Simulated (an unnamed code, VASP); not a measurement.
BiN: VASP beside the unnamed code

File INCAR:

```
PREC = Accurate
ENCUT = 520
EDIFF = 1E-6
ISMEAR = 0
SIGMA = 0.05
LREAL = False
LASPH = True
NELM = 60
ALGO = Normal
ISIF = 2
LWAVE = False
LCHARG = False
GGA = PE
NBANDS = 28
```

Contents of KPOINTS:

```
regular mesh
0
Gamma
  8 8 6
```

File POSCAR:

```
BiN
1.0
    4.0523051354      0.0000000000      0.0000000000
    0.0000000000      4.0523051354      0.0000000000
    0.0000000000      0.0000000000      5.3118893794
Bi N
2 2
Direct
    0.5000000000      0.0000000000      0.2086526736
    0.0000000000      0.5000000000      0.7913473264
    0.0000000000      0.0493546249      0.0000000000
    0.5000000000      0.5000000000      0.0000000000
```

Input for the unnamed code:

```yaml
crystal:
  lattice:
    - [4.0523051354, 0.0, 0.0]
    - [0.0, 4.0523051354, 0.0]
    - [0.0, 0.0, 5.3118893794]
  atoms:
    - { symbol: Bi, position: [0.5, 0.0, 0.2086526736] }
    - { symbol: Bi, position: [0.0, 0.5, 0.7913473264] }
    - { symbol: "N", position: [0.0, 0.0493546249, 0.0] }
    - { symbol: "N", position: [0.5, 0.5, 0.0] }
basis:
  ecutwfc: 420
  ecutrho_ratio: 4
kpoints:
  mp_grid: { grid: [8, 8, 6] }
hamiltonian:
  xc: pbe
scf:
  occupations: { method: gaussian, width: 0.05 }
output:
  forces: true
  stress: true
  eigenvalues: true
  write_density: true
  write_potential: true
  elf: true
  volumetric_format: npy
```

Alike in both runs: task single point; functional PBE; k mesh 8 × 8 × 6; occupations gaussian, width 0.05 eV; no spin polarisation.

|  | VASP | unnamed code |
| --- | --- | --- |
| version | VASP 6.6.1 | unnamed code |
| potentials or method | VASP PAW PBE potentials, release 64 (Bi_d, N), cutoff 520 eV | scalar-relativistic, plane waves, PAW |
| valence electrons in the cell | 40 | 40 |

|  | VASP | unnamed code | unnamed code less VASP |
| --- | --- | --- | --- |
| gap on the k mesh at the Fermi level (eV) | none | none | - |
| pressure (GPa) | 1.1 | 1.1 | -0.06 |
| traceless stress, the component that is largest in VASP (GPa) | -1.75 | -1.73 | +0.022 |
| rms of the force components (eV/Å) | 0.658 | 0.655 | -0.0025 |

Atom by atom the forces differ by 0.016 eV/Å (rms over components). A gap of «none» marks a metal or a gap that the smearing closes.

Neither program's run includes spin-orbit coupling.

Run times:

|  | VASP | unnamed code |
| --- | --- | --- |
| wall time | not given | 13 s |
| run on | 1 core | 2 threads |
| processor | virtual AMD Turin | Arm Neoverse V2 |
| launch command | `mpirun -np 1 vasp_std > vasp.out` | `dft run input.yaml --threads 2 --pin off --max-ram 2662MiB --backend cpu --events-out ev --progress --plain --runs-dir out` |

Each time is that of a single run on a shared host, so it is rough. A time includes anything else that the run computed. The unnamed code was a development build.
